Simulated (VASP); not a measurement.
Here is a VASP 6.6.1 calculation.

Contents of INCAR:

```
SYSTEM = Tc
PREC     = Accurate       ! precision mode
ENCUT    = 500            ! plane-wave cutoff, eV
EDIFF    = 1E-6           ! SCF threshold, eV
ISMEAR   = -1             ! smearing method
SIGMA    = 0.1            ! smearing width, eV
LREAL    = .FALSE.        ! projectors in reciprocal space
LASPH    = .TRUE.         ! aspherical terms in the spheres
NELM     = 120            ! most SCF steps
ALGO     = Normal         ! electronic algorithm
ISIF     = 2              ! what is computed and relaxed
LWAVE    = .FALSE.        ! write WAVECAR
LCHARG   = .TRUE.         ! write CHGCAR
GGA      = PE             ! functional
LELF     = .TRUE.         ! ELF
LVHAR    = .TRUE.       
NBANDS   = 20             ! bands
GGA_COMPAT= .FALSE.
```

File KPOINTS:

```
regular mesh
0
G
  12 12 7
  0 0 0
```

POSCAR

```
Tc
1.0
    2.7760567665      0.0000000000      0.0000000000
   -1.3880283832      2.4041360809      0.0000000000
    0.0000000000      0.0000000000      4.4558750580
Tc
2
Direct
    0.3333333333      0.6666666667      0.2500000000
    0.6666666667      0.3333333333      0.7500000000
```

Potentials or basis: VASP PAW PBE potentials, release 64 (Tc_pv).

Run with:

```bash
$ cat potpaw_PBE.64/Tc_pv/POTCAR > POTCAR
$ mpirun -np 1 vasp_std > vasp.out
```

Q: Estimate the pressure.

A: -8.7 GPa.

Q: What does it give for the band gap on the k mesh?

A: Zero (bands 13 and 14 overlap by 3.20 eV).

Stress tensor (GPa, compression positive):
```
-8.24  0.00  0.00
 0.00 -8.24  0.00
 0.00  0.00 -9.71
```

Caveat: the cell stands under tension.

Time and hardware: the PBE single point behind this (2 atoms in its input) took 38 s of wall time on one MPI rank of Intel Xeon 8481C. The host was shared with other jobs.
